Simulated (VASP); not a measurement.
TiAl3:

```
CELL_PARAMETERS angstrom
-1.91111 1.91111 4.28067
1.91111 -1.91111 4.28067
1.91111 1.91111 -4.28067
ATOMIC_POSITIONS crystal
Ti 0.00000 0.00000 0.00000
Al 0.25000 0.75000 0.50000
Al 0.75000 0.25000 0.50000
Al 0.50000 0.50000 0.00000
```

* Program: VASP 6.6.1
* Task: relaxation of cell and atoms
* Functional: PBEsol
* Dispersion: D3(BJ)
* Potentials or basis: VASP PAW PBE potentials, release 64 (Ti_sv, Al)
* Cutoff: 600 eV
* k mesh: 10 × 10 × 10
* Occupations: fermi-dirac, width 0.05 eV
* Spin: no spin polarisation

At the start: pressure -4.6 GPa; volume 15.63 Å³/atom.

**Question.** Where does the relaxation end?

**Answer.** Over 6 steps the energy falls by 9.6 meV/atom and the volume is 15.01 Å³/atom (-4.0 %); space group I4/mmm (No. 139, to 0.1 Å) before and after.

The path:
```
step  energy change (eV)  largest force (eV/Å)  pressure (GPa)  volume (Å³)
   1              0.0000                0.0000           -4.61        62.54
   2             -0.0249                0.0000            3.04        58.56
   3             -0.0382                0.0000            0.03        59.98
   4             -0.0382                0.0000           -0.07        60.03
   5             -0.0383                0.0000           -0.10        60.03
   6             -0.0383                0.0000           -0.09        60.03
```

Final structure:
```yaml
crystal:
  lattice:
    - [-1.88617, 1.88617, 4.21830]
    - [1.88617, -1.88617, 4.21830]
    - [1.88617, 1.88617, -4.21830]
  atoms:
    - { symbol: Ti, position: [0.00000, 0.00000, 0.00000] }
    - { symbol: Al, position: [0.25000, 0.75000, 0.50000] }
    - { symbol: Al, position: [0.75000, 0.25000, 0.50000] }
    - { symbol: Al, position: [0.50000, 0.50000, 0.00000] }
```

Caveat: the PAW data sets were made with another functional, which shifts forces and pressure a little.

Cost: the PBEsol+D3(BJ) cell relaxation behind this (4 atoms in its input) took 9 min (wall time) on one MPI rank of AMD EPYC 9R45 (Zen 5). Launch command: `mpirun -np 1 vasp_std > vasp.out`. The host was shared, so the time is rough.
